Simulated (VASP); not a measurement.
Here is a VASP 6.6.1 calculation.

File INCAR:

```
SYSTEM = SrCl3O
PREC = Accurate
ENCUT = 520
EDIFF = 1E-6
ISMEAR = 0
SIGMA = 0.1
LREAL = .FALSE.
LASPH = .TRUE.
NELM = 150
ALGO = Normal
ISIF = 2
LWAVE = .FALSE.
LCHARG = .TRUE.
ISPIN = 2
MAGMOM = 0 0.17 0.17 0.17 1.05
LORBIT = 11
GGA = PE
LELF = .TRUE.
LVHAR = .TRUE.
NBANDS = 30
```

KPOINTS

```
regular mesh
0
G
  8 8 8
  0 0 0
```

POSCAR

```
SrCl3O
1.0
    4.6993726593      0.0000000000      0.0000000000
    0.0000000000      4.6993726593      0.0000000000
    0.0000000000      0.0000000000      4.6993726593
Sr Cl O
1 3 1
Direct
    0.0000000000      0.0000000000      0.0000000000
    0.5000000000      0.5000000000      0.0000000000
    0.0000000000      0.5000000000      0.5000000000
    0.5000000000      0.0000000000      0.5000000000
    0.5000000000      0.5000000000      0.5000000000
```

Potentials or basis: VASP PAW PBE potentials, release 64 (Sr_sv, Cl, O).

The run is started by

```sh
$ cat potpaw_PBE.64/Sr_sv/POTCAR potpaw_PBE.64/Cl/POTCAR potpaw_PBE.64/O/POTCAR > POTCAR
$ mpirun -np 1 vasp_std > vasp.out
```

Task: Estimate the pressure.

Result: -0.1 GPa.

Task: Estimate the net moment.

Result: 0.73 μB per cell.

Task: Estimate the site moments.

Result: Sr -0.00; Cl +0.08; O +0.40 μB.

Timing: the PBE single point behind this (5 atoms in its input) took 1.9 min (wall time) on one MPI rank of Intel Xeon Platinum 8488C (Sapphire Rapids). The host was shared, so the time is rough.
